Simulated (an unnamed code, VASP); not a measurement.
## Two plane-wave programs on AlP

The input INCAR:

```
PREC = Accurate
ENCUT = 500
EDIFF = 1E-6
ISMEAR = -1
SIGMA = 0.02
LREAL = False
LASPH = True
NELM = 120
ALGO = Normal
ISIF = 2
LWAVE = False
LCHARG = False
GGA = PE
NBANDS = 11
GGA_COMPAT = False
```

Contents of KPOINTS:

```
regular mesh
0
Gamma
  8 8 8
```

Contents of POSCAR:

```
AlP
1.0
    0.0000000000      2.6844755780      2.7917456880
    2.6844755780      0.0000000000      2.7917456880
    2.6844755780      2.6844755780      0.0000000000
Al P
1 1
Direct
    0.0000000000      0.0000000000      0.0000000000
    0.2500000000      0.2500000000      0.2500000000
```

Input for the unnamed code:

```yaml
crystal:
  lattice:
    - [0.0, 2.684475578, 2.791745688]
    - [2.684475578, 0.0, 2.791745688]
    - [2.684475578, 2.684475578, 0.0]
  atoms:
    - { symbol: Al, position: [0.0, 0.0, 0.0] }
    - { symbol: P, position: [0.25, 0.25, 0.25] }
kpoints:
  mp_grid: { grid: [8, 8, 8] }
  band_path:
    path:
      - [0.0, 0.0, 0.0]
      - [-0.5, -0.5, 0.0]
      - [-0.375, -0.375, 0.25]
      - [-0.375, 0.0, 0.375]
      - [0.0, 0.0, 0.5]
      - [-0.5, -0.25, 0.25]
      - [0.0, 0.5, 0.5]
    npoints: 1
hamiltonian:
  xc: pbe
scf:
  occupations: { method: fermi_dirac, width: 0.02 }
  n_extra_bands: 4
output:
  forces: true
  stress: true
  eigenvalues: true
```

Change from the starting cell: epitaxial_xy strain -2.0%.

Alike in both runs: task single point; functional PBE; k mesh 8 × 8 × 8; occupations fermi-dirac, width 0.02 eV; no spin polarisation.

|  | VASP | unnamed code |
| --- | --- | --- |
| version | VASP 6.6.1 | unnamed code |
| potentials or method | VASP PAW PBE potentials, release 64 (Al, P) | plane waves, PAW |
| plane-wave cutoff (eV) | 500 | 420 |
| valence electrons in the cell | 8 | 8 |

The unnamed code gave:

```
gap on the k mesh at the Fermi level (eV)                     : 1.43
pressure (GPa)                                                : 3.3
traceless stress, the component that is largest in VASP (GPa) : -1.78
```

Q: What did VASP give for the same quantities?

A: gap on the k mesh at the Fermi level (eV): 1.42; pressure (GPa): 3.2; traceless stress, the component that is largest in VASP (GPa): -1.79.

With one functional, cell and mesh, what is left measures potentials, basis and numerics.

Time and hardware:

|  | unnamed code | VASP |
| --- | --- | --- |
| wall time | 0.76 s | not given |
| run on | 4 threads | 1 core |
| processor | Intel Xeon Platinum 8488C (Sapphire Rapids) | Intel Xeon 8259CL |
| launch command | `dft run input.yaml --threads 4 --pin off --max-ram 4608MiB --backend cpu --events-out ev --progress --plain --runs-dir out` | `mpirun -np 1 vasp_std > vasp.out` |

Each time is that of a single run on a shared host, so it is rough. A time includes anything else that the run computed. The unnamed code was a development build. These times show the scale of the cost.
